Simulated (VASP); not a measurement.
# CaO (I4/mmm) in VASP: single point with HSE06

Aim: the single point of CaO with HSE06.

Program: VASP 6.6.1. These are calculated values, not measurements. Logs are shortened: lines on timing, memory, paths and dates and some standing lists are left out, and cuts for length are marked.

### 1 The cell of the first run

It takes space group I4/mmm (No. 139, tetragonal). Conventional cell: a = 3.391 Å, b = 3.391 Å, c = 4.689 Å, α = 90.00°, β = 90.00°, γ = 90.00°. Ca (site symmetry 4/mmm) has 6 O at 2.34 to 2.40 Å within 3.1 Å. O (site symmetry 4/mmm) has 6 Ca at 2.34 to 2.40 Å within 3.1 Å.

### 2 Single point, HSE06 (uniaxial x strain -2.2%)

Contents of POSCAR:

```
CaO
1.0
    0.0000000000      2.3975501188      2.3975501188
    2.3443245062      0.0000000000      2.3975501188
    2.3443245062      2.3975501188      0.0000000000
Ca O
1 1
Direct
    0.0000000000      0.0000000000      0.0000000000
    0.5000000000      0.5000000000      0.5000000000
```

Contents of INCAR.step1:

```
PREC = Accurate ; ENCUT = 520
EDIFF = 1E-5 ; ISMEAR = 0
SIGMA = 0.01 ; LREAL = False
LASPH = True ; NELM = 80
ALGO = Normal ; ISIF = 2
LWAVE = True ; LCHARG = False
NBANDS = 15 ; GGA = PE
```

Contents of INCAR.step2:

```
PREC = Accurate ; ENCUT = 520
EDIFF = 1E-6 ; ISMEAR = 0
SIGMA = 0.01 ; LREAL = False
LASPH = True ; NELM = 80
ALGO = Normal ; ISIF = 2
LWAVE = False ; LCHARG = False
GGA = PE ; LHFCALC = True
HFSCREEN = 0.2079 ; PRECFOCK = Normal
NBANDS = 15 ; ISTART = 1
```

Contents of KPOINTS:

```
Automatic mesh
0
Gamma
  6 6 6
```

Potentials or basis: VASP PAW PBE potentials, release 64 (Ca_sv, O).

The run is started by

```bash
$ cat potpaw_PBE.64/Ca_sv/POTCAR potpaw_PBE.64/O/POTCAR > POTCAR
$ cp INCAR.step1 INCAR
$ mpirun -np 1 vasp_std > vasp.out
$ cp INCAR.step2 INCAR
$ mpirun -np 1 vasp_std > vasp.out
```

OUTCAR:

```text
PREC = Accurate
   ENCUT = 520
   EDIFF = 1E-6
   ISMEAR = 0
   LREAL = False
   LASPH = True
   NELM = 80
   ISIF = 2
   GGA = PE
   LHFCALC = True
   HFSCREEN = 0.2079
   PRECFOCK = Normal
   ISTART = 1

 ion  position               nearest neighbor table
   1  0.000  0.000  0.000-   2 2.34   2 2.34   2 2.40   2 2.40   2 2.40   2 2.40
   2  0.500  0.500  0.500-   1 2.34   1 2.34   1 2.40   1 2.40   1 2.40   1 2.40

  LATTYP: Found a body centered tetragonal cell.
 ALAT       =     3.3906478945
 C/A-ratio  =     1.3828180213

  Lattice vectors:

 A1 = (  -2.3443245062,   0.0000000000,  -2.3975501188)
 A2 = (  -2.3443245062,   0.0000000000,   2.3975501188)
 A3 = (   2.3443245062,   2.3975501188,   0.0000000000)

Analysis of symmetry for initial positions (statically):
=====================================================================
 Subroutine PRICEL returns:
 Original cell was already a primitive cell.

 Routine SETGRP: Setting up the symmetry group for a
 body centered tetragonal supercell.

 Subroutine GETGRP returns: Found 16 space group operations
 (whereof 16 operations were pure point group operations)
 out of a pool of 16 trial point group operations.

The static configuration has the point symmetry D_4h.

Analysis of symmetry for dynamics (positions and initial velocities):
=====================================================================
 Subroutine PRICEL returns:
 Original cell was already a primitive cell.

 Routine SETGRP: Setting up the symmetry group for a
 body centered tetragonal supercell.

 Subroutine GETGRP returns: Found 16 space group operations
 (whereof 16 operations were pure point group operations)
 out of a pool of 16 trial point group operations.

The dynamic configuration has the point symmetry D_4h.

 Subroutine INISYM returns: Found 16 space group operations
 (whereof 16 operations are pure point group operations),
 and found     1 'primitive' translations

----------------------------------------------------------------------------------------

                                     Primitive cell

  volume of cell :      26.9515

  direct lattice vectors                    reciprocal lattice vectors
     0.000000000  2.397550119  2.397550119    -0.213281053  0.208546214  0.208546214
     2.344324506  0.000000000  2.397550119     0.213281053 -0.208546214  0.208546214
     2.344324506  2.397550119  0.000000000     0.213281053  0.208546214 -0.208546214

  length of vectors
     3.390647894  3.353222922  3.353222922     0.363966831  0.363966831  0.363966831

  position of ions in fractional coordinates (direct lattice)
     0.000000000  0.000000000  0.000000000
     0.500000000  0.500000000  0.500000000

  ion indices of the primitive-cell ions
   primitive index   ion index
                 1           1
                 2           2

----------------------------------------------------------------------------------------

 KPOINTS: Automatic mesh

Automatic generation of k-mesh.
 Grid dimensions read from file:
 generate k-points for:    6    6    6

 Generating k-lattice:

  Cartesian coordinates                     Fractional coordinates (reciprocal lattice)
    -0.035546842  0.034757702  0.034757702     0.166666667  0.000000000  0.000000000
     0.035546842 -0.034757702  0.034757702     0.000000000  0.166666667  0.000000000
     0.035546842  0.034757702 -0.034757702     0.000000000  0.000000000  0.166666667

  Length of vectors
     0.060661139  0.060661139  0.060661139

  Shift w.r.t. Gamma in fractional coordinates (k-lattice)
     0.000000000  0.000000000  0.000000000

 Subroutine IBZKPT returns following result:
 ===========================================

 Found     30 irreducible k-points:

 Following reciprocal coordinates:
            Coordinates               Weight
  0.000000  0.000000  0.000000      1.000000
  0.166667 -0.000000 -0.000000      8.000000
  0.333333  0.000000  0.000000      8.000000
  0.500000  0.000000  0.000000      4.000000
  0.166667  0.166667  0.000000      4.000000
  0.333333  0.166667  0.000000     16.000000
[... 16 lines left out ...]
 -0.333333  0.500000  0.166667      4.000000
  0.333333 -0.333333  0.166667      8.000000
 [... further k-points ...]
   k-points           NKPTS =     30   k-points in BZ     NKDIM =    216   number of bands    NBANDS=     15
   number of dos      NEDOS =    301   number of ions     NIONS =      2
   total plane-waves  NPLWV =  21952
   dimension x,y,z NGX =    28 NGY =   28 NGZ =   28
   dimension x,y,z NGXF=    56 NGYF=   56 NGZF=   56
   ions per type =               1   1
   NGX,Y,Z   is equivalent  to a cutoff of  13.73, 13.88, 13.88 a.u.
   NGXF,Y,Z  is equivalent  to a cutoff of  27.46, 27.76, 27.76 a.u.
 SYSTEM =  unknown system
   PREC   = accura    normal or accurate (medium, high low for compatibility)
   ISTART =      1    job   : 0-new  1-cont  2-samecut
   ICHARG =      0    charge: 1-file 2-atom 10-const
   ISPIN  =      1    spin polarized calculation?
   LNONCOLLINEAR =      F non collinear calculations
   LSORBIT =      F    spin-orbit coupling
   LASPH  =      T    aspherical Exc in radial PAW
   ENCUT  =  520.0 eV  38.22 Ry    6.18 a.u.   6.30  6.23  6.23*2*pi/ulx,y,z
   NELM   =     80;   NELMIN=  2; NELMDL=  0     # of ELM steps
   EDIFF  = 0.1E-05   stopping-criterion for ELM
   LREAL  =      F    real-space projection
   EDIFFG = 0.1E-04   stopping-criterion for IOM
   NSW    =      0    number of steps for IOM
   IBRION =     -1    ionic relax: 0-MD 1-quasi-New 2-CG
   NFREE  =      0    steps in history (QN), initial steepest desc. (CG)
   ISIF   =      2    stress and relaxation
   ISYM   =      3    0-nonsym 1-usesym 2-fastsym
   POTIM  = 0.5000    time-step for ionic-motion
   TEBEG  =    0.0;   TEEND  =   0.0 temperature during run
   PSTRESS=    0.0 pullay stress
   NELECT =      16.0000    total number of electrons
   NUPDOWN=      -1.0000    fix difference up-down
   EMIN   =  10.00;   EMAX   =-10.00  energy-range for DOS
   EFERMI =   0.00;   METHOD = LEGACY
   ISMEAR =     0;   SIGMA  =   0.01  broadening in eV -4-tet -1-fermi 0-gaus
   EFERMI_NEDOS =   21; number of points for ismear=-14 and -15
   IALGO  =     38    algorithm
   IMIX   =      1    mixing-type and parameters
     AMIX     =   0.40;   BMIX     =  1.00
     AMIX_MAG =   1.60;   BMIX_MAG =  1.00
  volume/ion in A,a.u.               =      13.48        90.94
  Fermi-wavevector in a.u.,A,eV,Ry     =   1.375901  2.600075 25.757230  1.893103
  Thomas-Fermi vector in A             =   2.501194
   LORBIT       =      0    0 simple, 1 ext, 2 COOP (PROOUT), +10 PAW based schemes
   GGA     = PE    functional components
   LHFCALC =     T    Hartree Fock is set to
   PRECFOCK=normal    Normal, Fast or Accurate (Low or Medium for compatibility)
   ENCUT4O =  -1.0   cutoff for four orbital integrals eV
   NKREDX  =     1    reduce k-point grid by
   NKREDY  =     1    reduce k-point grid by
   NKREDZ  =     1    reduce k-point grid by
   AEXX    =    0.2500 exact exchange contribution
   HFSCREEN=    0.2079 screening length (either q_TF or 0.3 A-1)
   HFSCREENC=   0.2079 screening length for correlation (either q_TF or 0.3 A-1)
   ENCUTFOCK=  -1.0 apply spherical cutoff to Coloumb kernel
   IVDW    =     0    specifies the selected vdW correction
   LEPSILON=     F    determine dielectric tensor
   LRPA    =     F    only Hartree local field effects (RPA)
 non-spin polarized calculation
 Gauss-broadening in eV      SIGMA  =   0.01
  energy-cutoff  :      520.00
  volume of cell :       26.95
 maximum number of plane-waves:       740
 NGX is ok and might be reduce to    28

 number of electron      15.9999996 magnetization

 Free energy of the ion-electron system (eV)
  ---------------------------------------------------
  ext. energy  EPLUGINS =         0.00000000
  ---------------------------------------------------
  free energy    TOTEN  =       -14.86226764 eV

  energy without entropy =      -14.86226764  energy(sigma->0) =      -14.86226764

 E-fermi :   1.7043     XC(G=0):  -8.7290

 val. band max:        1.4826446669   @ k =   0.0000   0.0000   0.0000
 cond. band min:       6.6886372874   @ k =   0.0000   0.5000   0.5000
 fundamental gap:      5.2059926206
 Fermi energy:         1.7043211302

 k-point     1 :       0.0000    0.0000    0.0000
  band No.  band energies     occupation
      1     -38.6060      2.00000
      2     -17.8755      2.00000
      3     -17.8755      2.00000
      4     -17.8683      2.00000
      5     -15.6485      2.00000
      6       1.4377      2.00000
      7       1.4377      2.00000
      8       1.4826      2.00000
      9       7.9179      0.00000
     10       9.6672      0.00000
     11       9.6672      0.00000
     12       9.8364      0.00000
     13      11.2889      0.00000
     14      11.5387      0.00000
     15      18.3388      0.00000

 k-point     2 :       0.1667   -0.0000   -0.0000
  band No.  band energies     occupation
      1     -38.5758      2.00000
      2     -18.3650      2.00000
      3     -17.8927      2.00000
      4     -17.8812      2.00000
      5     -15.1308      2.00000
      6       0.5454      2.00000
      7       1.0641      2.00000
      8       1.0817      2.00000
      9       9.0800      0.00000
     10       9.6508      0.00000
     11      10.2082      0.00000
     12      10.2913      0.00000
     13      11.9910      0.00000
     14      12.2640      0.00000
     15      19.4856      0.00000
[... 365 lines left out ...]
      3     -18.3582      2.00000
      4     -18.2519      2.00000
      5     -14.9936      2.00000
      6       0.0951      2.00000
      7       0.2866      2.00000
      8       0.6542      2.00000
      9       8.2685      0.00000
     10      11.2060      0.00000
     11      12.2506      0.00000
     12      13.6421      0.00000
     13      13.6739      0.00000
     14      16.8281      0.00000
     15      17.4229      0.00000

 k-point    24 :       0.3333   -0.3333    0.1667
  band No.  band energies     occupation
      1     -38.4587      2.00000
      2     -18.8548      2.00000
      3     -18.2499      2.00000
      4     -18.1073      2.00000
      5     -14.5733      2.00000
      6      -0.4747      2.00000
      7       0.2322      2.00000
      8       0.3022      2.00000
      9      10.0918      0.00000
     10      10.1154      0.00000
     11      12.4310      0.00000
     12      13.0068      0.00000
     13      14.2474      0.00000
     14      16.7787      0.00000
     15      17.7111      0.00000

 [... further k-points ...]
[... 5 lines left out ...]
  --------------------------------------------------------------------------------------
  -------------------------------------------------------------------------------------
  Total        1.1568885      0.4038252      0.4038252      0.0000000      0.0000000      0.0000000
  in kB       68.7731607     24.0060572     24.0060572      0.0000000      0.0000000      0.0000000
  external PRESSURE =      38.9284251 kB  Pullay stress =       0.0000000 kB

 VOLUME and BASIS-vectors are now :
 -----------------------------------------------------------------------------
  energy-cutoff  :      520.00
  volume of cell :       26.95
      direct lattice vectors                 reciprocal lattice vectors
     0.000000000  2.397550119  2.397550119    -0.213281053  0.208546214  0.208546214
     2.344324506  0.000000000  2.397550119     0.213281053 -0.208546214  0.208546214
     2.344324506  2.397550119  0.000000000     0.213281053  0.208546214 -0.208546214

 POSITION                                       TOTAL-FORCE (eV/Angst)
 -----------------------------------------------------------------------------------
      0.00000      0.00000      0.00000         0.000000      0.000000      0.000000
      2.34432      2.39755      2.39755        -0.000000      0.000000      0.000000
 -----------------------------------------------------------------------------------
    total drift:                               -0.000000      0.000000      0.000000

  FREE ENERGIE OF THE ION-ELECTRON SYSTEM (eV)
  ---------------------------------------------------
  free  energy   TOTEN  =       -14.8622676432 eV

  energy  without entropy=      -14.8622676432  energy(sigma->0) =      -14.86226764
```

Wall time 63 min (1 thread of Intel Xeon Platinum 8259CL at 2.50GHz (Skylake/Cascade Lake), shared host); peak memory 0.27 GiB.

Results:

```
Free energy            : -14.8623 eV
Pressure               : 3.9 GPa
Band gap on the k mesh : 5.21 eV (least direct gap 5.69 eV)
```

Caveat: the cell differs from its parent crystal (uniaxial x strain -2.2%); the cell stands under pressure; the PAW data sets were made with another functional, which shifts forces and pressure a little.
